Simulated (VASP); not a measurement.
# Sr (P6_3/mmc) in VASP: a series of runs

Runs on Sr. Level: LDA. Tasks: single point.

Everything below comes from runs of VASP 6.6.1. Logs are shortened: lines on timing, memory, paths and dates and some standing lists are left out, and cuts for length are marked.

**1. The cell of the first run**

Symmetry: P6_3/mmc, No. 194, hexagonal system. The conventional cell has a = 4.353 Å, b = 4.353 Å, c = 7.050 Å, α = 90.00°, β = 90.00°, γ = 120.00°. Sr (site symmetry -6m2) has 12 Sr at 4.33 to 4.35 Å within 5.7 Å.

This isn't the form of Sr at room conditions, which is fcc.

**2. Single point, LDA (equal xx and yy strain of +1 %)**

INCAR

```
SYSTEM = Sr
PREC = Accurate
ENCUT = 520
EDIFF = 1E-7
ISMEAR = -1
SIGMA = 0.08
LREAL = .FALSE.
LASPH = .TRUE.
NELM = 100
ALGO = Normal
ISIF = 2
LWAVE = .FALSE.
LCHARG = .FALSE.
GGA = CA
NBANDS = 17
```

KPOINTS

```
Automatic mesh
0
G
  10 10 5
  0 0 0
```

POSCAR

```
Sr
1.0
    4.3531002229      0.0000000000      0.0000000000
   -2.1765501115      3.7698953782      0.0000000000
    0.0000000000      0.0000000000      7.0500000000
Sr
2
Direct
    0.3333333333      0.6666666667      0.2500000000
    0.6666666667      0.3333333333      0.7500000000
```

Potentials or basis: VASP PAW LDA potentials, release 64 (Sr_sv).

Launch:

```
$ cat potpaw_LDA.64/Sr_sv/POTCAR > POTCAR
$ mpirun -np 1 vasp_std > vasp.out
```

OUTCAR:

```text
SYSTEM = Sr
   PREC = Accurate
   ENCUT = 520
   EDIFF = 1E-7
   ISMEAR = -1
   LREAL = .FALSE.
   LASPH = .TRUE.
   NELM = 100
   ISIF = 2
   GGA = CA

 ion  position               nearest neighbor table
   1  0.333  0.667  0.250-   2 4.33   2 4.33   2 4.33   2 4.33   2 4.33   2 4.33
   2  0.667  0.333  0.750-   1 4.33   1 4.33   1 4.33   1 4.33   1 4.33   1 4.33

  LATTYP: Found a hexagonal cell.
 ALAT       =     4.3531002229
 C/A-ratio  =     1.6195354205

  Lattice vectors:

 A1 = (   4.3531002229,   0.0000000000,   0.0000000000)
 A2 = (  -2.1765501115,   3.7698953782,   0.0000000000)
 A3 = (   0.0000000000,   0.0000000000,   7.0500000000)

Analysis of symmetry for initial positions (statically):
=====================================================================
 Subroutine PRICEL returns:
 Original cell was already a primitive cell.

 Routine SETGRP: Setting up the symmetry group for a
 hexagonal supercell.

 Subroutine GETGRP returns: Found 24 space group operations
 (whereof 12 operations were pure point group operations)
 out of a pool of 24 trial point group operations.

The static configuration has the point symmetry D_3d.
 The point group associated with its full space group is D_6h.

Analysis of symmetry for dynamics (positions and initial velocities):
=====================================================================
 Subroutine PRICEL returns:
 Original cell was already a primitive cell.

 Routine SETGRP: Setting up the symmetry group for a
 hexagonal supercell.

 Subroutine GETGRP returns: Found 24 space group operations
 (whereof 12 operations were pure point group operations)
 out of a pool of 24 trial point group operations.

The dynamic configuration has the point symmetry D_3d.
 The point group associated with its full space group is D_6h.

 Subroutine INISYM returns: Found 24 space group operations
 (whereof 12 operations are pure point group operations),
 and found     1 'primitive' translations

----------------------------------------------------------------------------------------

                                     Primitive cell

  volume of cell :     115.6957

  direct lattice vectors                    reciprocal lattice vectors
     4.353100223  0.000000000  0.000000000     0.229721336  0.132629675  0.000000000
    -2.176550112  3.769895378  0.000000000     0.000000000  0.265259351  0.000000000
     0.000000000  0.000000000  7.050000000     0.000000000  0.000000000  0.141843972

[... 81 lines left out ...]
   ENCUT  =  520.0 eV  38.22 Ry    6.18 a.u.   8.09  8.09 13.11*2*pi/ulx,y,z
   NELM   =    100;   NELMIN=  2; NELMDL= -5     # of ELM steps
   EDIFF  = 0.1E-06   stopping-criterion for ELM
   LREAL  =      F    real-space projection
   EDIFFG = 0.1E-05   stopping-criterion for IOM
   NSW    =      0    number of steps for IOM
   IBRION =     -1    ionic relax: 0-MD 1-quasi-New 2-CG
   NFREE  =      0    steps in history (QN), initial steepest desc. (CG)
   ISIF   =      2    stress and relaxation
   ISYM   =      2    0-nonsym 1-usesym 2-fastsym
   POTIM  = 0.5000    time-step for ionic-motion
   TEBEG  =    0.0;   TEEND  =   0.0 temperature during run
   PSTRESS=    0.0 pullay stress
   NELECT =      20.0000    total number of electrons
   NUPDOWN=      -1.0000    fix difference up-down
   EMIN   =  10.00;   EMAX   =-10.00  energy-range for DOS
   EFERMI =   0.00;   METHOD = LEGACY
   ISMEAR =    -1;   SIGMA  =   0.08  broadening in eV -4-tet -1-fermi 0-gaus
   EFERMI_NEDOS =   21; number of points for ismear=-14 and -15
   IALGO  =     38    algorithm
   IMIX   =      4    mixing-type and parameters
     AMIX     =   0.40;   BMIX     =  1.00
     AMIX_MAG =   1.60;   BMIX_MAG =  1.00
  volume/ion in A,a.u.               =      57.85       390.38
  Fermi-wavevector in a.u.,A,eV,Ry     =   0.911967  1.723368 11.315746  0.831684
  Thomas-Fermi vector in A             =   2.036308
   LORBIT       =      0    0 simple, 1 ext, 2 COOP (PROOUT), +10 PAW based schemes
   GGA     = CA    functional components
   LHFCALC =     F    Hartree Fock is set to
   AEXX    =    0.0000 exact exchange contribution
   IVDW    =     0    specifies the selected vdW correction
   LEPSILON=     F    determine dielectric tensor
   LRPA    =     F    only Hartree local field effects (RPA)
 non-spin polarized calculation
  energy-cutoff  :      520.00
  volume of cell :      115.70
 maximum number of plane-waves:      3130
   NGX = 17   NGY = 17   NGZ = 27

 number of electron      20.0000000 magnetization

 Free energy of the ion-electron system (eV)
  ---------------------------------------------------
  ext. energy  EPLUGINS =         0.00000000
  ---------------------------------------------------
  free energy    TOTEN  =        -3.69992541 eV

  energy without entropy =       -3.63935637  energy(sigma->0) =       -3.66964089

 E-fermi :   1.2603     XC(G=0):  -7.3998

 val. band max:        1.2486596375   @ k =   0.3000   0.3000   0.0000
 cond. band min:       1.2705020616   @ k =   0.3000   0.3000   0.2000
 fundamental gap:      0.0218424240
 Fermi energy:         1.2602607873

 k-point     1 :       0.0000    0.0000    0.0000
  band No.  band energies     occupation
      1     -35.3007      2.00000
      2     -35.2889      2.00000
      3     -17.4606      2.00000
      4     -17.3176      2.00000
      5     -17.3176      2.00000
      6     -17.2931      2.00000
[... 457 lines left out ...]
      4     -17.4212      2.00000
      5     -17.3734      2.00000
      6     -17.3541      2.00000
[... 9 lines left out ...]
     16       4.8384      0.00000
     17       5.1607      0.00000

 [... further k-points ...]

------------------------ aborting loop because EDIFF is reached ----------------------------------------

  FORCE on cell =-STRESS in cart. coord.  units (eV):
  Direction    XX          YY          ZZ          XY          YZ          ZX
  --------------------------------------------------------------------------------------
  -------------------------------------------------------------------------------------
  Total       -1.2828716     -1.2828716     -1.1432269      0.0000000      0.0000000      0.0000000
  in kB      -17.7654692    -17.7654692    -15.8316406      0.0000000      0.0000000      0.0000000
  external PRESSURE =     -17.1208597 kB  Pullay stress =       0.0000000 kB

 VOLUME and BASIS-vectors are now :
 -----------------------------------------------------------------------------
  energy-cutoff  :      520.00
  volume of cell :      115.70
      direct lattice vectors                 reciprocal lattice vectors
     4.353100223  0.000000000  0.000000000     0.229721336  0.132629675  0.000000000
    -2.176550112  3.769895378  0.000000000     0.000000000  0.265259351  0.000000000
     0.000000000  0.000000000  7.050000000     0.000000000  0.000000000  0.141843972

 POSITION                                       TOTAL-FORCE (eV/Angst)
 -----------------------------------------------------------------------------------
     -0.00000      2.51326      1.76250         0.000000      0.000000      0.000000
      2.17655      1.25663      5.28750        -0.000000     -0.000000      0.000000
 -----------------------------------------------------------------------------------
    total drift:                               -0.000000      0.000000     -0.000000

  FREE ENERGIE OF THE ION-ELECTRON SYSTEM (eV)
  ---------------------------------------------------
  free  energy   TOTEN  =        -3.6999254136 eV

  energy  without entropy=       -3.6393563675  energy(sigma->0) =       -3.66964089
```

stdout:

```text
POSCAR found type information on POSCAR Sr
 POSCAR found :  1 types and       2 ions
 scaLAPACK will be used
 LDA part: xc-table for (Slater(with rela. corr.)+CA(PZ))
 , standard interpolation
 POSCAR, INCAR and KPOINTS ok, starting setup
 FFT: planning ... GRIDC
 FFT: planning ... GRID_SOFT
 FFT: planning ... GRID
 WAVECAR not read
 entering main loop
```

Wall time 30 s (1 thread of Intel Xeon 8481C, shared host); peak memory 0.22 GiB.

What came out:

- Free energy: -3.6999 eV
- Pressure: -1.7 GPa
- Band gap on the k mesh: zero (bands 10 and 11 overlap by 0.11 eV)

Levels at points of the mesh, in eV from the Fermi level:
```
           k point  band 7  band 8  band 9  band 10  band 11  band 12  band 13  band 14
(0.00, 0.00, 0.00)  -18.55  -18.55   -3.59    -1.13     0.09     2.14     2.14     2.19
(0.50, 0.00, 0.00)  -18.59  -18.58   -1.16    -0.54     0.10     0.22     1.25     1.79
```

Caveat: the cell differs from its parent crystal (equal xx and yy strain of +1 %).

**3. Single point, LDA (60.11 Å³/atom)**

This run uses another cell than the first one, of 60.11 Å³/atom.

INCAR

```
SYSTEM = Sr
ALGO = Normal ; EDIFF = 1E-7
ENCUT = 520 ; ISIF = 2
ISMEAR = -1 ; LASPH = .True.
LCHARG = .True. ; LELF = .True.
LREAL = .False. ; LVHAR = .True.
LWAVE = .False. ; NBANDS = 17
NELM = 60 ; PREC = Accurate
SIGMA = 0.08
```

KPOINTS

```
k-points
0
Gamma
  10 10 5
  0 0 0
```

POSCAR

```
Sr
1.0
    4.3945314897      0.0000000000      0.0000000000
   -2.1972657449      3.8057759077      0.0000000000
    0.0000000000      0.0000000000      7.1882703981
Sr
2
Direct
    0.3333333333      0.6666666667      0.2500000000
    0.6666666667      0.3333333333      0.7500000000
```

Potentials or basis: VASP PAW LDA potentials, release 64 (Sr_sv).

Launch:

```
$ cat potpaw_LDA.64/Sr_sv/POTCAR > POTCAR
$ mpirun -np 1 vasp_std > vasp.out
```

Wall time 37 s (1 thread of Intel Xeon 6975P-C (Granite Rapids), shared host); peak memory 0.23 GiB.

It converged, with:

| Quantity | Value |
| --- | --- |
| Free energy | -3.6485 eV |
| Pressure | -2.0 GPa |
| Band gap on the k mesh | zero (bands 10 and 11 overlap by 0.11 eV) |

Levels at points of the mesh, in eV from the Fermi level:
| k point | band 6 | band 7 | band 8 | band 9 | band 10 | band 11 | band 12 | band 13 | band 14 | band 15 |
| --- | --- | --- | --- | --- | --- | --- | --- | --- | --- | --- |
| (0.00, 0.00, 0.00) | -18.63 | -18.63 | -18.63 | -3.53 | -1.14 | 0.03 | 2.10 | 2.11 | 2.11 | 2.47 |
| (0.50, 0.00, 0.00) | -18.69 | -18.67 | -18.66 | -1.14 | -0.54 | 0.12 | 0.25 | 1.20 | 1.71 | 2.02 |

The gap in the log of VASP goes by the Fermi energy; the results here count the filled bands.